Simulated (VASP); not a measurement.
# Ga4P4CO in VASP: notebook, part 2 of 2

VASP 6.6.1.

### 4 Single point, PBE+D3(BJ)

INCAR

```
PREC = Accurate
ENCUT = 520
EDIFF = 1E-6
ISMEAR = 0
SIGMA = 0.05
LREAL = False
LASPH = True
NELM = 120
ALGO = Normal
ISIF = 2
LWAVE = False
LCHARG = False
LDIPOL = True
IDIPOL = 3
DIPOL = 0.5 0.5 0.250
GGA = PE
IVDW = 12
NBANDS = 52
GGA_COMPAT = False
NELMDL = -8
```

KPOINTS

```
Automatic mesh
0
Gamma
  6 6 1
```

POSCAR

```
Ga4P4CO
1.0
    7.7624158061      0.0000000000      0.0000000000
   -3.8812079030      6.7224492828      0.0000000000
    0.0000000000      0.0000000000     18.3968054281
Ga P C O
4 4 1 1
Direct
    0.1666666667      0.3333333333      0.2389983112
    0.1666666667      0.8333333333      0.2389983112
    0.6666666667      0.3333333333      0.2389983112
    0.6666666667      0.8333333333      0.2389983112
    0.3333333333      0.1666666667      0.2174290540
    0.3333333333      0.6666666667      0.2174290540
    0.8333333333      0.1666666667      0.2174290540
    0.8333333333      0.6666666667      0.2174290540
    0.4576047378      0.5423952622      0.3346670949
    0.5423952622      0.4576047378      0.3346670949
```

Potentials or basis: VASP PAW PBE potentials, release 64 (Ga_d, P, C, O).

Launch:

```console
$ cat potpaw_PBE.64/Ga_d/POTCAR potpaw_PBE.64/P/POTCAR potpaw_PBE.64/C/POTCAR potpaw_PBE.64/O/POTCAR > POTCAR
$ mpirun -np 1 vasp_std > vasp.out
```

OUTCAR:

```text
PREC = Accurate
   ENCUT = 520
   EDIFF = 1E-6
   ISMEAR = 0
   LREAL = False
   LASPH = True
   NELM = 120
   ISIF = 2
   GGA = PE
   IVDW = 12
   NELMDL = -8
 IVDW          = 12

 ion  position               nearest neighbor table
   1  0.167  0.333  0.239-   5 2.28   6 2.28   7 2.28
   2  0.167  0.833  0.239-   6 2.28   5 2.28   8 2.28
   3  0.667  0.333  0.239-   7 2.28   8 2.28   5 2.28  10 2.43
   4  0.667  0.833  0.239-   8 2.28   7 2.28   6 2.28
   5  0.333  0.167  0.217-   1 2.28   2 2.28   3 2.28
   6  0.333  0.667  0.217-   2 2.28   1 2.28   4 2.28
   7  0.833  0.167  0.217-   3 2.28   4 2.28   1 2.28
   8  0.833  0.667  0.217-   4 2.28   3 2.28   2 2.28
   9  0.458  0.542  0.335-  10 1.14
  10  0.542  0.458  0.335-   9 1.14   3 2.43

  LATTYP: Found a hexagonal cell.
 ALAT       =     7.7624158061
 C/A-ratio  =     2.3699845367

  Lattice vectors:

 A1 = (   7.7624158061,   0.0000000000,   0.0000000000)
 A2 = (  -3.8812079030,   6.7224492828,   0.0000000000)
 A3 = (   0.0000000000,   0.0000000000,  18.3968054281)

Analysis of symmetry for initial positions (statically):
=====================================================================
 Subroutine PRICEL returns:
 Original cell was already a primitive cell.

 Routine SETGRP: Setting up the symmetry group for a
 hexagonal supercell.

 Subroutine GETGRP returns: Found  2 space group operations
 (whereof  2 operations were pure point group operations)
 out of a pool of 24 trial point group operations.

The static configuration has the point symmetry C_1h.

Analysis of symmetry for dynamics (positions and initial velocities):
=====================================================================
 Subroutine PRICEL returns:
 Original cell was already a primitive cell.

 Routine SETGRP: Setting up the symmetry group for a
 hexagonal supercell.

 Subroutine GETGRP returns: Found  2 space group operations
 (whereof  2 operations were pure point group operations)
 out of a pool of 24 trial point group operations.

The dynamic configuration has the point symmetry C_1h.

 Subroutine INISYM returns: Found  2 space group operations
 (whereof  2 operations are pure point group operations),
 and found     1 'primitive' translations

----------------------------------------------------------------------------------------

                                     Primitive cell

  volume of cell :     959.9903

  direct lattice vectors                    reciprocal lattice vectors
     7.762415806  0.000000000  0.000000000     0.128825874  0.074377653  0.000000000
    -3.881207903  6.722449283  0.000000000     0.000000000  0.148755306  0.000000000
     0.000000000  0.000000000 18.396805428     0.000000000  0.000000000  0.054357263

  length of vectors
     7.762415806  7.762415806 18.396805428     0.148755306  0.148755306  0.054357263

  position of ions in fractional coordinates (direct lattice)
     0.166666667  0.333333333  0.238998311
     0.166666667  0.833333333  0.238998311
     0.666666667  0.333333333  0.238998311
     0.666666667  0.833333333  0.238998311
     0.333333333  0.166666667  0.217429054
[... 64 lines left out ...]
   dimension x,y,z NGXF=   120 NGYF=  120 NGZF=  280
   ions per type =               4   4   1   1
   NGX,Y,Z   is equivalent  to a cutoff of  12.85, 12.85, 12.65 a.u.
   NGXF,Y,Z  is equivalent  to a cutoff of  25.70, 25.70, 25.30 a.u.
 SYSTEM =  unknown system
   PREC   = accura    normal or accurate (medium, high low for compatibility)
   ISTART =      0    job   : 0-new  1-cont  2-samecut
   ICHARG =      2    charge: 1-file 2-atom 10-const
   ISPIN  =      1    spin polarized calculation?
   LNONCOLLINEAR =      F non collinear calculations
   LSORBIT =      F    spin-orbit coupling
   LASPH  =      T    aspherical Exc in radial PAW
   ENCUT  =  520.0 eV  38.22 Ry    6.18 a.u.  14.43 14.43 34.21*2*pi/ulx,y,z
   NELM   =    120;   NELMIN=  2; NELMDL= -8     # of ELM steps
   EDIFF  = 0.1E-05   stopping-criterion for ELM
   LREAL  =      F    real-space projection
   EDIFFG = 0.1E-04   stopping-criterion for IOM
   NSW    =      0    number of steps for IOM
   IBRION =     -1    ionic relax: 0-MD 1-quasi-New 2-CG
   NFREE  =      0    steps in history (QN), initial steepest desc. (CG)
   ISIF   =      2    stress and relaxation
   ISYM   =      2    0-nonsym 1-usesym 2-fastsym
   POTIM  = 0.5000    time-step for ionic-motion
   TEBEG  =    0.0;   TEEND  =   0.0 temperature during run
   PSTRESS=    0.0 pullay stress
   NELECT =      82.0000    total number of electrons
   NUPDOWN=      -1.0000    fix difference up-down
   EMIN   =  10.00;   EMAX   =-10.00  energy-range for DOS
   EFERMI =   0.00;   METHOD = LEGACY
   ISMEAR =     0;   SIGMA  =   0.05  broadening in eV -4-tet -1-fermi 0-gaus
   EFERMI_NEDOS =   21; number of points for ismear=-14 and -15
   IALGO  =     38    algorithm
   IMIX   =      4    mixing-type and parameters
     AMIX     =   0.40;   BMIX     =  1.00
     AMIX_MAG =   1.60;   BMIX_MAG =  1.00
  volume/ion in A,a.u.               =      96.00       647.83
  Fermi-wavevector in a.u.,A,eV,Ry     =   0.720981  1.362457  7.072494  0.519814
  Thomas-Fermi vector in A             =   1.810572
   LORBIT       =      0    0 simple, 1 ext, 2 COOP (PROOUT), +10 PAW based schemes
   GGA     = PE    functional components
   LHFCALC =     F    Hartree Fock is set to
   AEXX    =    0.0000 exact exchange contribution
   IVDW    =    12    specifies the selected vdW correction
   LEPSILON=     F    determine dielectric tensor
   LRPA    =     F    only Hartree local field effects (RPA)
 non-spin polarized calculation
 Gauss-broadening in eV      SIGMA  =   0.05
  energy-cutoff  :      520.00
  volume of cell :      959.99
 maximum number of plane-waves:     25887
 NGX is ok and might be reduce to    60
   NGX = 29   NGY = 29   NGZ = 69

 dipolmoment           0.000000      0.000000      0.000018 electrons x Angstroem

 number of electron      82.0000009 magnetization

 dipolmoment           0.000000      0.000000     -0.261144 electrons x Angstroem

 Free energy of the ion-electron system (eV)
  ---------------------------------------------------
  ext. energy  EPLUGINS =         0.00000000
  ---------------------------------------------------
  free energy    TOTEN  =       -46.28885552 eV

  energy without entropy =      -46.28885552  energy(sigma->0) =      -46.28885552

 E-fermi :  -3.2416     XC(G=0):  -2.5736

 val. band max:       -3.4762883271   @ k =   0.3333   0.3333   0.0000
 cond. band min:      -2.4481869593   @ k =   0.0000   0.0000   0.0000
 fundamental gap:      1.0281013678
 Fermi energy:        -3.2416343005

 k-point     1 :       0.0000    0.0000    0.0000
  band No.  band energies     occupation
      1     -27.8985      2.00000
      2     -18.1998      2.00000
      3     -18.1537      2.00000
      4     -18.1431      2.00000
      5     -18.1422      2.00000
      6     -18.0797      2.00000
[... 704 lines left out ...]
     51       1.4332      0.00000
     52       1.5532      0.00000

------------------------ aborting loop because EDIFF is reached ----------------------------------------

 vacuum level on the upper side and lower side of the slab       (xc-potential included)        -0.542         0.321

 Edisp (eV)   -1.26253

 E8    (eV) :    -0.5518

  FORCE on cell =-STRESS in cart. coord.  units (eV):
  Direction    XX          YY          ZZ          XY          YZ          ZX
  --------------------------------------------------------------------------------------
  -------------------------------------------------------------------------------------
  Total       3.56996     3.03867     6.32254    -0.46011    -0.01516     0.02627
  in kB       5.95808     5.07139    10.55201    -0.76790    -0.02531     0.04384
  external pressure =        7.19 kB  Pullay stress =        0.00 kB

 VOLUME and BASIS-vectors are now :
 -----------------------------------------------------------------------------
  energy-cutoff  :      520.00
  volume of cell :      959.99
      direct lattice vectors                 reciprocal lattice vectors
     7.762415806  0.000000000  0.000000000     0.128825874  0.074377653  0.000000000
    -3.881207903  6.722449283  0.000000000     0.000000000  0.148755306  0.000000000
     0.000000000  0.000000000 18.396805428     0.000000000  0.000000000  0.054357263

 POSITION                                       TOTAL-FORCE (eV/Angst)
 -----------------------------------------------------------------------------------
      0.00000      2.24082      4.39681        -0.239354     -0.380238     -0.374730
     -1.94060      5.60204      4.39681        -0.116619      0.067330     -0.162079
      3.88121      2.24082      4.39681         0.219406     -0.126674     -0.363464
      1.94060      5.60204      4.39681         0.209619      0.397406     -0.374730
      1.94060      1.12041      4.00000        -0.135730     -0.556036     -0.517202
     -0.00000      4.48163      4.00000        -0.386811      0.223326     -0.893499
      5.82181      1.12041      4.00000         0.036941     -0.021328      0.008576
      3.88121      4.48163      4.00000         0.413676      0.395563     -0.517202
      1.44697      3.64622      6.15681        -1.614165      0.931939      2.115807
      2.43424      3.07622      6.15681         1.613038     -0.931288      1.078523
 -----------------------------------------------------------------------------------
    total drift:                                0.000229     -0.000133     -0.000277

  FREE ENERGIE OF THE ION-ELECTRON SYSTEM (eV)
  ---------------------------------------------------
  free  energy   TOTEN  =       -47.5513844304 eV

  energy  without entropy=      -47.5513844304  energy(sigma->0) =      -47.55138443

 vacuum level on the upper side and lower side of the slab         1.349         2.206
```

Run time: 54 min. Hardware: 1 thread of Intel Xeon 8259CL, shared host; peak memory 1.3 GiB.

Results:

```yaml
Free_energy: -47.5514 eV
Largest_force: 2.820 eV/Å
Band_gap_on_the_k_mesh: 1.03 eV (least direct gap 1.34 eV)
Dispersion_energy_per_atom: -0.126 eV
```

Forces on the atoms (eV/Å):
```
Ga  -0.239 -0.380 -0.375
Ga  -0.117  0.067 -0.162
Ga   0.219 -0.127 -0.363
Ga   0.210  0.397 -0.375
P   -0.136 -0.556 -0.517
P   -0.387  0.223 -0.893
P    0.037 -0.021  0.009
P    0.414  0.396 -0.517
C   -1.614  0.932  2.116
O    1.613 -0.931  1.079
```

Levels at points of the mesh, in eV from the valence-band top:
```
           k point  band 39  band 40  band 41  band 42  band 43  band 44
(0.00, 0.00, 0.00)    -0.48    -0.35    -0.31     1.03     1.61     1.90
(0.50, 0.00, 0.00)    -0.96    -0.49    -0.22     1.46     2.29     2.62
(0.50, 0.50, 0.00)    -1.20    -0.38    -0.14     1.30     2.10     2.63
```

### 5 Summary

```tsv
cell	gap on the mesh (eV)	largest force (eV/Å)
as given, atomic positions A	0.03	8.66
as given, atomic positions B	1.78	17.24
as given, atomic positions C	1.03	2.82
```

Alike in all rows: task single point; level PBE+D3(BJ); potentials or basis VASP PAW PBE potentials, release 64 (Ga_d, P, C, O); no spin polarisation; k mesh 6 × 6 × 1; cutoff (eV) 520; smearing gaussian 0.05 eV.

Absolute energies hang on the potentials; compare differences alone.
